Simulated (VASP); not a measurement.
# Mg16O17 (a cell with a defect) in VASP: single point with PBEsol

Aim: the single point of Mg16O17 (a cell with a defect) with PBEsol.

Program: VASP 6.6.1. These are calculated values, not measurements. Logs are shortened: lines on timing, memory, paths and dates and some standing lists are left out, and cuts for length are marked.

### Step 1. The cell of the first run

The cell holds a defect, 33 atoms: a = 7.369 Å, b = 7.369 Å, c = 7.369 Å, α = 109.47°, β = 109.47°, γ = 109.47°.

### Step 2. Single point, PBEsol

The input, INCAR:

```
PREC     = Accurate       # precision mode
ENCUT    = 520            # plane-wave cutoff, eV
EDIFF    = 1E-6           # SCF threshold, eV
ISMEAR   = -1             # smearing method
SIGMA    = 0.01           # smearing width, eV
LREAL    = Auto         
LASPH    = True           # aspherical terms in the spheres
NELM     = 120            # most SCF steps
ALGO     = Normal         # electronic algorithm
ISIF     = 2              # what is computed and relaxed
LWAVE    = False          # write WAVECAR
LCHARG   = False          # write CHGCAR
GGA      = PS             # functional
NBANDS   = 89             # bands
NELECT   = 136.0        
GGA_COMPAT= False
```

The input, KPOINTS:

```
Automatic mesh
0
Gamma
  1 1 1
  0.25 0.25 0.25
```

The input, POSCAR:

```
Mg16O17
1.0
   -4.2543812300      4.2543812300      4.2543812300
    4.2543812300     -4.2543812300      4.2543812300
    4.2543812300      4.2543812300     -4.2543812300
Mg O
16 17
Direct
   -0.0306624300     -0.0307732100     -0.0029614100
    0.0050155000      0.2412493400      0.7485331500
   -0.0019931900      0.4978831200      0.4982065300
    0.0147338600      0.7668114600      0.2838117700
    0.2413151200      0.0050376500      0.7486209500
    0.2966280900      0.2965829400      0.5138470300
    0.2302788300      0.4857026000      0.2182495200
    0.2518039800      0.7516578100      0.0057933000
    0.4980563400     -0.0020675500      0.4982065400
    0.4862307100      0.2299971900      0.2184961200
    0.5255498100      0.5254387800     -0.0029607900
    0.4785195800      0.7751942300      0.7559805500
    0.7670921500      0.0143950600      0.2837537400
    0.7518677500      0.2517222400      0.0057933600
    0.7752091100      0.4786850900      0.7561608500
    0.7149977500      0.7149526600      0.5138476100
    0.0106807000      0.0105729700      0.5235226600
   -0.0066873900      0.2552259100      0.2516463400
    0.0019404500      0.4974255900      0.0016327000
    0.0104883600      0.7455233200      0.7529683600
    0.2554592000     -0.0069218700      0.2516546300
    0.2338213300      0.2338013600     -0.0300963800
    0.2402876900      0.5051142700      0.7529486800
    0.2478244000      0.7520838800      0.5021751500
    0.4975953700      0.0017091600      0.0015712700
    0.5051760500      0.2402159500      0.7529697600
    0.4365157200      0.4362380300      0.3750203200
    0.4941531500      0.7560652000      0.2516444300
    0.7455639500      0.0103955500      0.7529471600
    0.7521875300      0.2476541000      0.5021084100
    0.7563080900      0.4939282900      0.2516530300
    0.8015835500      0.8012385000      0.1050860900
    0.6171280600      0.6173536100      0.7367431900
```

Potentials or basis: VASP PAW PBE potentials, release 64 (Mg, O).

Command:

```console
$ cat potpaw_PBE.64/Mg/POTCAR potpaw_PBE.64/O/POTCAR > POTCAR
$ mpirun -np 1 vasp_std > vasp.out
```

OUTCAR:

```text
PREC = Accurate
   ENCUT = 520
   EDIFF = 1E-6
   ISMEAR = -1
   LREAL = Auto
   LASPH = True
   NELM = 120
   ISIF = 2
   GGA = PS
   NELECT = 136.0

 ion  position               nearest neighbor table
   1  0.969  0.969  0.997-  32 2.00  20 2.18  29 2.18  18 2.21  21 2.21  22 2.37  33 2.45  16 2.91
                            13 2.96   4 2.96  15 2.97  12 2.98  14 3.02   8 3.02   7 3.12  10 3.12
   2  0.005  0.241  0.749-  22 1.95  17 1.96  29 2.11  23 2.11  30 2.15  19 2.18  13 2.80  15 2.81
                             7 2.83   5 2.84   9 3.05   3 3.05  14 3.07   8 3.07   1 3.14  11 3.14
   3  0.998  0.498  0.498-  31 2.06  18 2.06  23 2.09  20 2.09  30 2.13  24 2.13  12 2.90  15 2.90
                             4 2.91  13 2.92  14 2.96   6 3.03  16 3.03   2 3.05   5 3.05   8 3.05
   4  0.015  0.767  0.284-  32 1.84  24 1.99  17 2.07  21 2.13  31 2.13  19 2.29   5 2.80   9 2.91
                             3 2.91  11 2.96   1 2.96  13 2.98   7 3.01   8 3.10  14 3.10  15 3.19
   5  0.241  0.005  0.749-  22 1.95  17 1.96  20 2.11  26 2.11  24 2.15  25 2.18   4 2.80  12 2.81
                            10 2.83   2 2.84   3 3.05   9 3.05   8 3.07  14 3.07   1 3.14  11 3.14
   6  0.297  0.297  0.514-  27 1.97  23 2.18  26 2.18  33 2.23  18 2.26  21 2.26  17 2.48  11 2.91
                            15 2.91  12 2.91   7 2.95  10 2.95   3 3.03   9 3.03   1 3.16   2 3.18
   7  0.230  0.486  0.218-  27 1.80  19 1.95  18 2.14  28 2.14  22 2.14  24 2.27   2 2.83  14 2.88
                             8 2.88   6 2.95  16 2.95   4 3.01  10 3.08   3 3.09   9 3.09   1 3.12
   8  0.252  0.752  0.006-  21 2.06  28 2.06  23 2.08  20 2.08  19 2.13  25 2.13  12 2.88  15 2.88
                            10 2.88   7 2.88   9 2.96  11 3.02   1 3.02   3 3.05   2 3.07   5 3.07
   9  0.498  0.998  0.498-  21 2.06  28 2.06  29 2.09  26 2.09  30 2.13  24 2.13  12 2.90  15 2.90
[... 10 lines left out ...]
                            10 2.88   7 2.88   3 2.96   1 3.02  11 3.02   9 3.05   2 3.07   5 3.07
  15  0.775  0.479  0.756-  33 1.79  19 1.94  30 1.98  20 2.16  26 2.16  32 2.75   2 2.81   8 2.88
                            14 2.88   3 2.90   9 2.90  16 2.91   6 2.91  11 2.97   1 2.97   4 3.19
  16  0.715  0.715  0.514-  27 1.97  29 2.18  20 2.18  33 2.23  28 2.26  31 2.26  17 2.48   1 2.91
                            15 2.91  12 2.91   7 2.95  10 2.95   9 3.03   3 3.03  11 3.16   2 3.18
  17  0.011  0.011  0.524-   5 1.96   2 1.96  13 2.07   4 2.07  16 2.48   6 2.48
  18  0.993  0.255  0.252-  14 2.06   3 2.06  13 2.13   7 2.14   1 2.21   6 2.26
  19  0.002  0.497  0.002-  15 1.94   7 1.95   8 2.13  14 2.13   2 2.18   4 2.29
  20  0.010  0.746  0.753-   8 2.08   3 2.09   5 2.11  15 2.16  16 2.18   1 2.18
  21  0.255  0.993  0.252-   8 2.06   9 2.06   4 2.13  10 2.14   1 2.21   6 2.26
  22  0.234  0.234  0.970-   5 1.95   2 1.95   7 2.14  10 2.15   1 2.37  11 2.37
  23  0.240  0.505  0.753-   8 2.08   3 2.09   2 2.11  12 2.16   6 2.18  11 2.18
  24  0.248  0.752  0.502-  12 1.97   4 1.99   9 2.13   3 2.13   5 2.15   7 2.27
  25  0.498  0.002  0.002-  12 1.93  10 1.94  14 2.13   8 2.13   5 2.18  13 2.30
  26  0.505  0.240  0.753-  14 2.08   9 2.09   5 2.11  15 2.16   6 2.18  11 2.18
  27  0.437  0.436  0.375-   7 1.80  10 1.81   6 1.97  16 1.97
  28  0.494  0.756  0.252-   8 2.06   9 2.06  13 2.13   7 2.14  11 2.21  16 2.26
  29  0.746  0.010  0.753-  14 2.08   9 2.09   2 2.11  12 2.16  16 2.18   1 2.18
  30  0.752  0.248  0.502-  15 1.98  13 1.99   3 2.13   9 2.13   2 2.15  10 2.27
  31  0.756  0.494  0.252-  14 2.06   3 2.06   4 2.13  10 2.14  11 2.21  16 2.26
  32  0.802  0.801  0.105-   4 1.84  13 1.84  11 2.00   1 2.00  15 2.75  12 2.76
  33  0.617  0.617  0.737-  12 1.79  15 1.79  16 2.23   6 2.23   1 2.45  11 2.45

  LATTYP: Found a body centered cubic cell.
 ALAT       =     8.5087624600

  Lattice vectors:

 A1 = (  -4.2543812300,   4.2543812300,   4.2543812300)
 A2 = (   4.2543812300,  -4.2543812300,   4.2543812300)
 A3 = (   4.2543812300,   4.2543812300,  -4.2543812300)

Analysis of symmetry for initial positions (statically):
=====================================================================
 Subroutine PRICEL returns:
 Original cell was already a primitive cell.

 Routine SETGRP: Setting up the symmetry group for a
 body centered cubic supercell.

 Subroutine GETGRP returns: Found  1 space group operations
 (whereof  1 operations were pure point group operations)
 out of a pool of 48 trial point group operations.

The static configuration has the point symmetry C_1 .

Analysis of symmetry for dynamics (positions and initial velocities):
=====================================================================
 Subroutine PRICEL returns:
 Original cell was already a primitive cell.

 Routine SETGRP: Setting up the symmetry group for a
 body centered cubic supercell.

 Subroutine GETGRP returns: Found  1 space group operations
 (whereof  1 operations were pure point group operations)
 out of a pool of 48 trial point group operations.

The dynamic configuration has the point symmetry C_1 .
[... 96 lines left out ...]
 generate k-points for:    1    1    1

 Generating k-lattice:

  Cartesian coordinates                     Fractional coordinates (reciprocal lattice)
     0.000000000  0.117525904  0.117525904     1.000000000  0.000000000  0.000000000
     0.117525904  0.000000000  0.117525904     0.000000000  1.000000000  0.000000000
     0.117525904  0.117525904  0.000000000     0.000000000  0.000000000  1.000000000

  Length of vectors
     0.166206727  0.166206727  0.166206727

  Shift w.r.t. Gamma in fractional coordinates (k-lattice)
     0.250000000  0.250000000  0.250000000

 Subroutine IBZKPT returns following result:
 ===========================================

 Found      1 irreducible k-points:

 Following reciprocal coordinates:
            Coordinates               Weight
  0.250000  0.250000  0.250000      2.000000
   k-points           NKPTS =      1   k-points in BZ     NKDIM =      1   number of bands    NBANDS=     89
   number of dos      NEDOS =    301   number of ions     NIONS =     33
   total plane-waves  NPLWV = 175616
   dimension x,y,z NGX =    56 NGY =   56 NGZ =   56
   dimension x,y,z NGXF=   112 NGYF=  112 NGZF=  112
   ions per type =              16  17
   NGX,Y,Z   is equivalent  to a cutoff of  12.63, 12.63, 12.63 a.u.
   NGXF,Y,Z  is equivalent  to a cutoff of  25.27, 25.27, 25.27 a.u.
 SYSTEM =  unknown system
   PREC   = accura    normal or accurate (medium, high low for compatibility)
   ISTART =      0    job   : 0-new  1-cont  2-samecut
   ICHARG =      2    charge: 1-file 2-atom 10-const
   ISPIN  =      1    spin polarized calculation?
   LNONCOLLINEAR =      F non collinear calculations
   LSORBIT =      F    spin-orbit coupling
   LASPH  =      T    aspherical Exc in radial PAW
   ENCUT  =  520.0 eV  38.22 Ry    6.18 a.u.  13.70 13.70 13.70*2*pi/ulx,y,z
   NELM   =    120;   NELMIN=  2; NELMDL= -5     # of ELM steps
   EDIFF  = 0.1E-05   stopping-criterion for ELM
   LREAL  =      T    real-space projection
   EDIFFG = 0.1E-04   stopping-criterion for IOM
   NSW    =      0    number of steps for IOM
   IBRION =     -1    ionic relax: 0-MD 1-quasi-New 2-CG
   NFREE  =      0    steps in history (QN), initial steepest desc. (CG)
   ISIF   =      2    stress and relaxation
   ISYM   =      2    0-nonsym 1-usesym 2-fastsym
   POTIM  = 0.5000    time-step for ionic-motion
   TEBEG  =    0.0;   TEEND  =   0.0 temperature during run
   PSTRESS=    0.0 pullay stress
   NELECT =     136.0000    total number of electrons
   NUPDOWN=      -1.0000    fix difference up-down
   EMIN   =  10.00;   EMAX   =-10.00  energy-range for DOS
   EFERMI =   0.00;   METHOD = LEGACY
   ISMEAR =    -1;   SIGMA  =   0.01  broadening in eV -4-tet -1-fermi 0-gaus
   EFERMI_NEDOS =   21; number of points for ismear=-14 and -15
   IALGO  =     38    algorithm
   IMIX   =      4    mixing-type and parameters
     AMIX     =   0.40;   BMIX     =  1.00
     AMIX_MAG =   1.60;   BMIX_MAG =  1.00
  volume/ion in A,a.u.               =       9.33        62.99
  Fermi-wavevector in a.u.,A,eV,Ry     =   1.246612  2.355756 21.144027  1.554042
  Thomas-Fermi vector in A             =   2.380782
   LORBIT       =      0    0 simple, 1 ext, 2 COOP (PROOUT), +10 PAW based schemes
   GGA     = PS    functional components
   LHFCALC =     F    Hartree Fock is set to
   AEXX    =    0.0000 exact exchange contribution
   IVDW    =     0    specifies the selected vdW correction
   LEPSILON=     F    determine dielectric tensor
   LRPA    =     F    only Hartree local field effects (RPA)
 non-spin polarized calculation
  energy-cutoff  :      520.00
  volume of cell :      308.01
 maximum number of plane-waves:      8280
 NGX is ok and might be reduce to    54

 number of electron     135.9999999 magnetization

 Free energy of the ion-electron system (eV)
  ---------------------------------------------------
  ext. energy  EPLUGINS =         0.00000000
  ---------------------------------------------------
  free energy    TOTEN  =      -189.57459009 eV

  energy without entropy =     -189.57459009  energy(sigma->0) =     -189.57459009

 E-fermi :   6.7297     XC(G=0): -11.3605

 val. band max:        6.4632118128   @ k =   0.2500   0.2500   0.2500
 cond. band min:       9.5654300515   @ k =   0.2500   0.2500   0.2500
 fundamental gap:      3.1022182386
 Fermi energy:         6.7297231959

 k-point     1 :       0.2500    0.2500    0.2500
  band No.  band energies     occupation
      1     -14.0458      2.00000
      2     -13.8900      2.00000
      3     -13.8056      2.00000
      4     -13.4121      2.00000
      5     -13.3674      2.00000
      6     -13.1351      2.00000
[... 72 lines left out ...]
     79      12.4111      0.00000
     80      12.4545      0.00000
 [bands above 80 left out]

------------------------ aborting loop because EDIFF is reached ----------------------------------------

  FORCE on cell =-STRESS in cart. coord.  units (eV):
  Direction    XX          YY          ZZ          XY          YZ          ZX
  --------------------------------------------------------------------------------------
  -------------------------------------------------------------------------------------
  Total       42.4153713     42.4512577     12.8076042      6.4479947      0.0000408      0.0018252
  in kB      220.6300444    220.8167132     66.6207129     33.5402311      0.0002120      0.0094941
  external PRESSURE =     169.3558235 kB  Pullay stress =       0.0000000 kB

 VOLUME and BASIS-vectors are now :
 -----------------------------------------------------------------------------
  energy-cutoff  :      520.00
  volume of cell :      308.01
      direct lattice vectors                 reciprocal lattice vectors
    -4.254381230  4.254381230  4.254381230     0.000000000  0.117525904  0.117525904
     4.254381230 -4.254381230  4.254381230     0.117525904  0.000000000  0.117525904
     4.254381230  4.254381230 -4.254381230     0.117525904  0.117525904  0.000000000

 POSITION                                       TOTAL-FORCE (eV/Angst)
 -----------------------------------------------------------------------------------
      4.24131      4.24225      4.00561         0.012140      0.012233     -0.031619
      4.18957      2.17952     -2.13684        -0.024666      0.023063     -0.000172
     -0.00816      4.24728      4.24453        -0.004329     -0.003329      0.001547
      4.40707     -1.99218      2.11755         0.018248     -0.015111      0.000550
      2.17970      4.19013     -2.13684         0.019051     -0.021912     -0.000266
      2.18591      2.18629      0.33764         0.003999      0.005662      0.048155
[... 25 lines left out ...]
      0.44561      0.44854      6.37194        -0.014743     -0.007081      0.001811
      3.13535      3.13343      2.11757        -0.048728     -0.005866     -0.000435
 -----------------------------------------------------------------------------------
    total drift:                                0.005216      0.004982      0.014719

  FREE ENERGIE OF THE ION-ELECTRON SYSTEM (eV)
  ---------------------------------------------------
  free  energy   TOTEN  =      -189.5745900857 eV

  energy  without entropy=     -189.5745900857  energy(sigma->0) =     -189.57459009
```

It took 1.8 min on 1 thread of AMD EPYC (Zen 3), shared host; peak memory 0.37 GiB.

Results:

```yaml
Free_energy: -189.5746 eV
Largest_force: 0.052 eV/Å
```

Forces in eV/Å, atoms in the order of the input:
```
Mg   0.012  0.012 -0.032
Mg  -0.025  0.023  0.000
Mg  -0.004 -0.003  0.002
Mg   0.018 -0.015  0.001
Mg   0.019 -0.022  0.000
Mg   0.004  0.006  0.048
Mg  -0.023 -0.012  0.001
Mg   0.001  0.003  0.002
Mg  -0.004 -0.003 -0.001
Mg   0.004 -0.033  0.001
Mg   0.012  0.012  0.032
Mg  -0.008  0.018  0.000
Mg  -0.006  0.014  0.001
Mg   0.001  0.003 -0.001
Mg   0.023 -0.019  0.000
Mg   0.004  0.006 -0.048
O    0.022  0.021 -0.001
O    0.024 -0.029  0.001
O   -0.029 -0.007 -0.001
O   -0.025  0.017 -0.010
O   -0.029  0.022  0.003
O   -0.009 -0.004  0.000
O    0.018 -0.025  0.001
O    0.041 -0.013 -0.001
O    0.008 -0.030  0.000
O   -0.024  0.018  0.010
O    0.026  0.045 -0.001
O    0.023 -0.028 -0.001
O    0.018 -0.027 -0.001
O   -0.002  0.041 -0.001
O   -0.027  0.023 -0.003
O   -0.015 -0.007  0.002
O   -0.049 -0.006  0.000
```

Levels at points of the mesh, in eV from the Fermi level:
| k point | band 64 | band 65 | band 66 | band 67 | band 68 | band 69 | band 70 | band 71 | band 72 | band 73 |
| --- | --- | --- | --- | --- | --- | --- | --- | --- | --- | --- |
| (0.25, 0.25, 0.25) | -3.57 | -3.30 | -3.03 | -2.75 | -0.27 | 2.84 | 2.98 | 3.19 | 3.35 | 4.86 |

Caveat: the k points lie up to 1.04 Å⁻¹ apart, too coarse for converged energies, forces and pressures; the cell carries a net charge on a neutralising background, which shifts energy and pressure; the cell is charged against a uniform background, so pressure and absolute levels hang on convention; the PAW data sets were made with another functional, which shifts forces and pressure a little.
